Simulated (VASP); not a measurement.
# S in VASP: single point with r2SCAN

Aim: the single point of S with r2SCAN.

All numbers are computed with VASP 6.6.1; they aren't measurements. Logs are shortened: lines on timing, memory, paths and dates and some standing lists are left out, and cuts for length are marked.

### 1 The cell of the first run

The cell holds a single atom in a box, 1 atom: a = 14.000 Å, b = 14.400 Å, c = 14.800 Å, α = 90.00°, β = 90.00°, γ = 90.00°.

### 2 Single point, r2SCAN, collinear spin

File POSCAR:

```
S
1.0
   14.0000000000      0.0000000000      0.0000000000
    0.0000000000     14.4000000000      0.0000000000
    0.0000000000      0.0000000000     14.8000000000
S
1
Direct
    0.5000000000      0.5000000000      0.5000000000
```

File INCAR.step1:

```
PREC = Accurate ; ENCUT = 520
ISMEAR = -1 ; SIGMA = 0.01
LREAL = False ; LASPH = True
NELM = 150 ; ISPIN = 2
MAGMOM = 2 ; ISYM = 0
NBANDS = 13 ; GGA = PE
ALGO = Normal ; EDIFF = 1E-4
LWAVE = True ; LCHARG = False
```

File INCAR.step2:

```
PREC = Accurate ; ENCUT = 520
EDIFF = 1E-6 ; ISMEAR = -1
SIGMA = 0.01 ; LREAL = False
LASPH = True ; NELM = 150
ALGO = Normal ; ISIF = 2
LWAVE = False ; LCHARG = False
ISPIN = 2 ; MAGMOM = 2
LORBIT = 11 ; METAGGA = R2SCAN
LMIXTAU = True ; ISYM = 0
NBANDS = 13 ; ISTART = 1
```

File KPOINTS:

```
Automatic mesh
0
Gamma
  1 1 1
```

Potentials or basis: VASP PAW PBE potentials, release 64 (S).

Run with:

```
> cat potpaw_PBE.64/S/POTCAR > POTCAR
> cp INCAR.step1 INCAR
> mpirun -np 1 vasp_gam > vasp.out
> cp INCAR.step2 INCAR
> mpirun -np 1 vasp_gam > vasp.out
```

OUTCAR:

```text
PREC = Accurate
   ENCUT = 520
   EDIFF = 1E-6
   ISMEAR = -1
   LREAL = False
   LASPH = True
   NELM = 150
   ISIF = 2
   ISPIN = 2
   LORBIT = 11
   METAGGA = R2SCAN
   ISYM = 0
   ISTART = 1

 ion  position               nearest neighbor table
   1  0.500  0.500  0.500-

IMPORTANT INFORMATION: All symmetrisations will be switched off!
NOSYMM: (Re-)initialisation of all symmetry stuff for point group C_1.

----------------------------------------------------------------------------------------

                                     Primitive cell

  volume of cell :    2983.6800

  direct lattice vectors                    reciprocal lattice vectors
    14.000000000  0.000000000  0.000000000     0.071428571  0.000000000  0.000000000
     0.000000000 14.400000000  0.000000000     0.000000000  0.069444444  0.000000000
     0.000000000  0.000000000 14.800000000     0.000000000  0.000000000  0.067567568

  length of vectors
    14.000000000 14.400000000 14.800000000     0.071428571  0.069444444  0.067567568

  position of ions in fractional coordinates (direct lattice)
     0.500000000  0.500000000  0.500000000

  ion indices of the primitive-cell ions
   primitive index   ion index
                 1           1

----------------------------------------------------------------------------------------

 KPOINTS: Automatic mesh

Automatic generation of k-mesh.
 Grid dimensions read from file:
 generate k-points for:    1    1    1

 Generating k-lattice:

  Cartesian coordinates                     Fractional coordinates (reciprocal lattice)
     0.071428571  0.000000000  0.000000000     1.000000000  0.000000000  0.000000000
     0.000000000  0.069444444  0.000000000     0.000000000  1.000000000  0.000000000
     0.000000000  0.000000000  0.067567568     0.000000000  0.000000000  1.000000000

  Length of vectors
     0.071428571  0.069444444  0.067567568

  Shift w.r.t. Gamma in fractional coordinates (k-lattice)
     0.000000000  0.000000000  0.000000000

 Subroutine IBZKPT returns following result:
 ===========================================

 Found      1 irreducible k-points:

 Following reciprocal coordinates:
            Coordinates               Weight
  0.000000  0.000000  0.000000      1.000000
   k-points           NKPTS =      1   k-points in BZ     NKDIM =      1   number of bands    NBANDS=     13
   number of dos      NEDOS =    301   number of ions     NIONS =      1
   total plane-waves  NPLWV = ******
   dimension x,y,z NGX =   108 NGY =  108 NGZ =  112
   dimension x,y,z NGXF=   216 NGYF=  216 NGZF=  224
   ions per type =               1
   NGX,Y,Z   is equivalent  to a cutoff of  12.82, 12.47, 12.58 a.u.
   NGXF,Y,Z  is equivalent  to a cutoff of  25.65, 24.94, 25.16 a.u.
 SYSTEM =  unknown system
   PREC   = accura    normal or accurate (medium, high low for compatibility)
   ISTART =      1    job   : 0-new  1-cont  2-samecut
   ICHARG =      0    charge: 1-file 2-atom 10-const
   ISPIN  =      2    spin polarized calculation?
   LNONCOLLINEAR =      F non collinear calculations
   LSORBIT =      F    spin-orbit coupling
   LASPH  =      T    aspherical Exc in radial PAW
   ENCUT  =  520.0 eV  38.22 Ry    6.18 a.u.  26.03 26.77 27.52*2*pi/ulx,y,z
   NELM   =    150;   NELMIN=  2; NELMDL=  0     # of ELM steps
   EDIFF  = 0.1E-05   stopping-criterion for ELM
   LREAL  =      F    real-space projection
   EDIFFG = 0.1E-04   stopping-criterion for IOM
   NSW    =      0    number of steps for IOM
   IBRION =     -1    ionic relax: 0-MD 1-quasi-New 2-CG
   NFREE  =      0    steps in history (QN), initial steepest desc. (CG)
   ISIF   =      2    stress and relaxation
   ISYM   =      0    0-nonsym 1-usesym 2-fastsym
   POTIM  = 0.5000    time-step for ionic-motion
   TEBEG  =    0.0;   TEEND  =   0.0 temperature during run
   PSTRESS=    0.0 pullay stress
   NELECT =       6.0000    total number of electrons
   NUPDOWN=      -1.0000    fix difference up-down
   EMIN   =  10.00;   EMAX   =-10.00  energy-range for DOS
   EFERMI =   0.00;   METHOD = LEGACY
   ISMEAR =    -1;   SIGMA  =   0.01  broadening in eV -4-tet -1-fermi 0-gaus
   EFERMI_NEDOS =   21; number of points for ismear=-14 and -15
   IALGO  =     38    algorithm
   IMIX   =      4    mixing-type and parameters
     AMIX     =   0.40;   BMIX     =  1.00
     AMIX_MAG =   1.60;   BMIX_MAG =  1.00
  volume/ion in A,a.u.               =    2983.68     20134.87
  Fermi-wavevector in a.u.,A,eV,Ry     =   0.206637  0.390487  0.580952  0.042699
  Thomas-Fermi vector in A             =   0.969299
   LORBIT       =     11    0 simple, 1 ext, 2 COOP (PROOUT), +10 PAW based schemes
   METAGGA = R2SCAN    functional components
   LHFCALC =     F    Hartree Fock is set to
   AEXX    =    0.0000 exact exchange contribution
   IVDW    =     0    specifies the selected vdW correction
   LEPSILON=     F    determine dielectric tensor
   LRPA    =     F    only Hartree local field effects (RPA)
 spin polarized calculation
  energy-cutoff  :      520.00
  volume of cell :     2983.68
 maximum number of plane-waves:     40220
 NGX is ok and might be reduce to   108

 number of electron       6.0000002 magnetization       1.9722802

 Free energy of the ion-electron system (eV)
  ---------------------------------------------------
  ext. energy  EPLUGINS =         0.00000000
  ---------------------------------------------------
  free energy    TOTEN  =        -5.10750968 eV

  energy without entropy =       -5.10750968  energy(sigma->0) =       -5.10750968

 E-fermi :  -6.2574     XC(G=0):  -0.3414

 val. band max:       -6.5553981323   @ k =   0.0000   0.0000   0.0000
 cond. band min:      -5.1297007383   @ k =   0.0000   0.0000   0.0000
 fundamental gap:      1.4256973941
 Fermi energy:        -6.2574300686

 spin component 1

 k-point     1 :       0.0000    0.0000    0.0000
  band No.  band energies     occupation
      1     -19.1413      1.00000
      2      -8.7691      1.00000
      3      -8.7690      1.00000
      4      -7.1231      1.00000
      5      -0.1794      0.00000
      6       0.4560      0.00000
      7       0.5346      0.00000
      8       0.5728      0.00000
      9       0.5809      0.00000
     10       0.6177      0.00000
     11       0.6495      0.00000
     12       1.2218      0.00000
     13       1.2409      0.00000
 Fermi energy:        -6.2574300686

 spin component 2

 k-point     1 :       0.0000    0.0000    0.0000
  band No.  band energies     occupation
      1     -16.1571      1.00000
      2      -6.5554      1.00000
      3      -5.1297      0.00000
      4      -5.1287      0.00000
      5      -0.1934      0.00000
      6       0.4848      0.00000
      7       0.5084      0.00000
      8       0.5466      0.00000
      9       0.5520      0.00000
     10       0.5628      0.00000
     11       0.6059      0.00000
     12       1.1931      0.00000
     13       1.2275      0.00000

------------------------ aborting loop because EDIFF is reached ----------------------------------------

  FORCE on cell =-STRESS in cart. coord.  units (eV):
  Direction    XX          YY          ZZ          XY          YZ          ZX
  --------------------------------------------------------------------------------------
  -------------------------------------------------------------------------------------
  Total        0.4547785      0.4357969      0.4345284     -0.0071376      0.0013691     -0.0036996
  in kB        0.2442071      0.2340144      0.2333332     -0.0038328      0.0007352     -0.0019866
  external PRESSURE =       0.2371849 kB  Pullay stress =       0.0000000 kB

 VOLUME and BASIS-vectors are now :
 -----------------------------------------------------------------------------
  energy-cutoff  :      520.00
  volume of cell :     2983.68
      direct lattice vectors                 reciprocal lattice vectors
    14.000000000  0.000000000  0.000000000     0.071428571  0.000000000  0.000000000
     0.000000000 14.400000000  0.000000000     0.000000000  0.069444444  0.000000000
     0.000000000  0.000000000 14.800000000     0.000000000  0.000000000  0.067567568

 POSITION                                       TOTAL-FORCE (eV/Angst)
 -----------------------------------------------------------------------------------
      7.00000      7.20000      7.40000        -0.000012      0.000058     -0.000212
 -----------------------------------------------------------------------------------
    total drift:                               -0.000012      0.000058     -0.000212

  FREE ENERGIE OF THE ION-ELECTRON SYSTEM (eV)
  ---------------------------------------------------
  free  energy   TOTEN  =        -5.1075096792 eV

  energy  without entropy=       -5.1075096792  energy(sigma->0) =       -5.10750968

 total charge

# of ion       s       p       d       tot
------------------------------------------
    1        1.391   2.122   0.000   3.513

 magnetization (x)

# of ion       s       p       d       tot
------------------------------------------
    1        0.030   1.106   0.000   1.136
```

Run time: 35 min. Hardware: 1 thread of Intel Xeon Platinum 8259CL at 2.50GHz (Skylake/Cascade Lake), shared host; peak memory 3.5 GiB.

Results:

```
Free energy                                           : -5.1075 eV
Pressure                                              : 0.0 GPa
Band gap on the k mesh                                : 1.43 eV
Net moment                                            : 1.97 μB per cell
Site moments                                          : S +1.14 μB
Valence electrons inside the program's atomic spheres : S 3.51
```

Caveat: the PAW data sets were made with another functional, which shifts forces and pressure a little.
